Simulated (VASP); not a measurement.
# HfO2: single point with PBEsol

HfO2:

```xyz
3
Lattice="0.0000 2.4795 2.4795 2.4795 0.0000 2.4795 2.4795 2.4795 0.0000" Properties=species:S:1:pos:R:3 pbc="T T T"
Hf    0.0000    0.0000    0.0000
O     1.2397    1.2397    1.2397
O     3.7192    3.7192    3.7192
```

```yaml
Program: VASP 6.6.1
Task: single point
Functional: PBEsol
Potentials_or_basis: VASP PAW PBE potentials, release 64 (Hf_pv, O)
Cutoff: 600 eV
k_mesh: 8 × 8 × 8
Occupations: gaussian, width 0.01 eV
Spin: no spin polarisation
Dipole_correction: no
Further_INCAR_settings: ALGO = Normal; EDIFF = 1e-06; NBANDS = 18
```

The pressure is 10.6 GPa. The band gap on the k mesh is 3.84 eV.

Levels at points of the mesh, in eV from the valence-band top:
```
           k point  band 7  band 8  band 9  band 10  band 11  band 12  band 13  band 14  band 15  band 16
(0.00, 0.00, 0.00)   -5.83   -5.83   -0.65    -0.65    -0.65     3.93     3.93     6.18    11.28    11.28
(0.50, 0.00, 0.00)   -4.72   -3.18   -2.92    -1.93    -1.93     4.76     4.76     7.60     9.05    10.10
(0.50, 0.50, 0.00)   -3.65   -3.65   -1.66    -1.66     0.00     3.84     5.78     7.22     8.73     8.73
```

It took 30 s on 1 thread of Intel Xeon 8259CL (shared host), peak memory 0.16 GiB.

Caveat: the cell stands under pressure; the PAW data sets were made with another functional, which shifts forces and pressure a little; spin-orbit coupling is left out, which moves the levels of the heavy elements. A k mesh can miss the band edges.
